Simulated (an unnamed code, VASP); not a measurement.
# Two plane-wave programs on MgZn5O6

INCAR

```
SYSTEM = MgZn5O6
PREC = Accurate
ENCUT = 600
EDIFF = 1E-6
ISMEAR = 0
SIGMA = 0.01
LREAL = .FALSE.
LASPH = .TRUE.
NELM = 80
ALGO = Normal
ISIF = 3
LWAVE = .FALSE.
LCHARG = .FALSE.
GGA = PE
IBRION = 2
NSW = 80
EDIFFG = -0.001
```

Contents of KPOINTS:

```
regular mesh
0
G
  8 8 2
  0 0 0
```

Contents of POSCAR:

```
MgZn5O6
1.0
    3.2708702000      0.0000000000      0.0000000000
    0.0000000000      3.2708702000      0.0000000000
    0.0000000000      0.0000000000     13.7851637000
Mg Zn O
1 5 6
Direct
    0.0000000000      0.0000000000      0.5000000000
    0.0000000000      0.0000000000      0.8328970000
    0.5000000000      0.5000000000      0.0000000000
    0.0000000000      0.0000000000      0.1671030000
    0.5000000000      0.5000000000      0.3343060000
    0.5000000000      0.5000000000      0.6656940000
    0.5000000000      0.0000000000      0.0835540000
    0.0000000000      0.5000000000      0.2506190000
    0.5000000000      0.0000000000      0.4183920000
    0.0000000000      0.5000000000      0.5816080000
    0.5000000000      0.0000000000      0.7493810000
    0.0000000000      0.5000000000      0.9164460000
```

Input for the unnamed code:

```yaml
crystal:
  lattice:
    - [3.2708702, 0.0, 0.0]
    - [0.0, 3.2708702, 0.0]
    - [0.0, 0.0, 13.7851637]
  atoms:
    - { symbol: Mg, position: [0.0, 0.0, 0.5] }
    - { symbol: Zn, position: [0.0, 0.0, 0.832897] }
    - { symbol: Zn, position: [0.5, 0.5, 0.0] }
    - { symbol: Zn, position: [0.0, 0.0, 0.167103] }
    - { symbol: Zn, position: [0.5, 0.5, 0.334306] }
    - { symbol: Zn, position: [0.5, 0.5, 0.665694] }
    - { symbol: O, position: [0.5, 0.0, 0.083554] }
    - { symbol: O, position: [0.0, 0.5, 0.250619] }
    - { symbol: O, position: [0.5, 0.0, 0.418392] }
    - { symbol: O, position: [0.0, 0.5, 0.581608] }
    - { symbol: O, position: [0.5, 0.0, 0.749381] }
    - { symbol: O, position: [0.0, 0.5, 0.916446] }
basis:
  ecutwfc: 420
kpoints:
  mp_grid: { grid: [8, 8, 2] }
hamiltonian:
  xc: pbe
scf:
  occupations: { method: fixed }
output:
  forces: true
  stress: true
  eigenvalues: true
  write_density: true
  write_potential: true
  elf: true
  volumetric_format: npy
relax:
  adjacent_minimum: "off"
  f_tol: 0.001
  max_steps: 60
  cell: { stress_tol: 0.01 }
```

Alike in both runs: task relaxation of cell and atoms; functional PBE; k mesh 8 × 8 × 2; no spin polarisation.

|  | VASP | unnamed code |
| --- | --- | --- |
| version | VASP 6.6.1 | unnamed code |
| potentials or method | VASP PAW PBE potentials, release 64 (Mg, Zn, O) | scalar-relativistic, plane waves, PAW |
| plane-wave cutoff (eV) | 600 | 420 |
| occupations | gaussian, width 0.01 eV | fixed |
| valence electrons in the cell | 98 | 106 |

The unnamed code gave:

```
gap on the k mesh at the Fermi level, each at its own relaxed structure (eV)  : 0.96
relaxed volume (Å³/atom)                                                      : 12.29
relaxed length of the cell vector where the two differ most in proportion (Å) : 3.271
```

Q: Estimate VASP's values.

A: gap on the k mesh at the Fermi level, each at its own relaxed structure (eV): 0.94; relaxed volume (Å³/atom): 12.34; relaxed length of the cell vector where the two differ most in proportion (Å): 3.275.

VASP's potentials hold 98 valence electrons a cell and the unnamed code's 106, so a difference there can come from the potentials and not from the codes.

Time and hardware:

- unnamed code: 13 s of wall time on 4 threads of an Intel Xeon 6975P-C (Granite Rapids), started by `dft run input.yaml --threads 4 --pin off --max-ram 8192MiB --backend cpu --events-out ev --progress --plain --runs-dir out`.

Each time is that of a single run on a shared host, so it is rough. The unnamed code's time covers its whole relaxation, of 2 steps. The unnamed code was a development build.
